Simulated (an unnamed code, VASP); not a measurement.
# Sr2AlO in VASP and in the unnamed code

Contents of INCAR:

```
SYSTEM = Sr2AlO
  ALGO = Normal
  EDIFF = 1E-7
  EDIFFG = -0.08
  ENCUT = 1340
  GGA = PE
  GGA_COMPAT = .False.
  IBRION = 2
  ISIF = 3
  ISMEAR = 0
  LASPH = .True.
  LCHARG = .False.
  LREAL = .False.
  LWAVE = .False.
  NELM = 120
  NELMIN = 4
  NSW = 36
  PREC = Accurate
  SIGMA = 0.2
```

The input KPOINTS:

```
k-points
0
Gamma
  5 5 5
  0 0 0
```

File POSCAR:

```
Sr2AlO
1.0
    5.0033222600      0.0000000000      0.0000000000
   -2.5016611300      4.3330041800      0.0000000000
    0.0000000000      0.0000000000      4.1407768400
Sr Al O
2 1 1
Direct
    0.3333333300      0.6666666700      0.5000000000
    0.6666666700      0.3333333300      0.5000000000
    0.0000000000      0.0000000000      0.0000000000
    0.0000000000      0.0000000000      0.5000000000
```

Input for the unnamed code:

```yaml
crystal:
  lattice:
    - [5.00332226, 0.0, 0.0]
    - [-2.50166113, 4.33300418, 0.0]
    - [0.0, 0.0, 4.14077684]
  atoms:
    - { symbol: Sr, position: [0.33333333, 0.66666667, 0.5] }
    - { symbol: Sr, position: [0.66666667, 0.33333333, 0.5] }
    - { symbol: Al, position: [0.0, 0.0, 0.0] }
    - { symbol: O, position: [0.0, 0.0, 0.5] }
basis:
  ecutwfc: 420
kpoints:
  mp_grid: { grid: [5, 5, 5] }
hamiltonian:
  xc: pbe
scf:
  occupations: { method: gaussian, width: 0.2 }
  lower_state_search: "off"
output:
  forces: true
  stress: true
  eigenvalues: true
relax:
  adjacent_minimum: "off"
  f_tol: 0.08
  max_steps: 16
  cell: { stress_tol: 0.8 }
```

Alike in both runs: task relaxation of cell and atoms; functional PBE; k mesh 5 × 5 × 5; occupations gaussian, width 0.2 eV; no spin polarisation.

|  | VASP | unnamed code |
| --- | --- | --- |
| version | VASP 6.6.1 | unnamed code |
| potentials or method | VASP PAW PBE potentials, release 64 (Sr_sv, Al, O_h) | scalar-relativistic, plane waves, PAW |
| plane-wave cutoff (eV) | 1340 | 420 |
| valence electrons in the cell | 29 | 29 |

The unnamed code gave:

| Quantity | Value |
| --- | --- |
| gap on the k mesh at the Fermi level, each at its own relaxed structure (eV) | none |
| relaxed volume (Å³/atom) | 24.83 |
| relaxed length of the cell vector where the two differ most in proportion (Å) | 5.590 |

Question: Estimate VASP's values.

Answer: gap on the k mesh at the Fermi level, each at its own relaxed structure (eV): none; relaxed volume (Å³/atom): 25.58; relaxed length of the cell vector where the two differ most in proportion (Å): 5.701.

A gap of «none» marks a metal or a gap that the smearing closes.

Time and hardware:

|  | VASP | unnamed code |
| --- | --- | --- |
| wall time | not given | 4 s |
| run on | 1 core | 1 thread |
| processor | Intel Xeon Platinum 8259CL (Skylake/Cascade Lake) | AMD EPYC 9R45 (Zen 5) |
| launch command | `mpirun -np 1 vasp_std > vasp.out` | `dft run input.yaml --threads 1 --pin off --max-ram 2560MiB --backend cpu --events-out ev --progress --plain --runs-dir out` |

Each time is that of a single run on a host shared with other jobs, which can slow it. The unnamed code's time covers its whole relaxation, of 6 steps. The unnamed code was a development build.
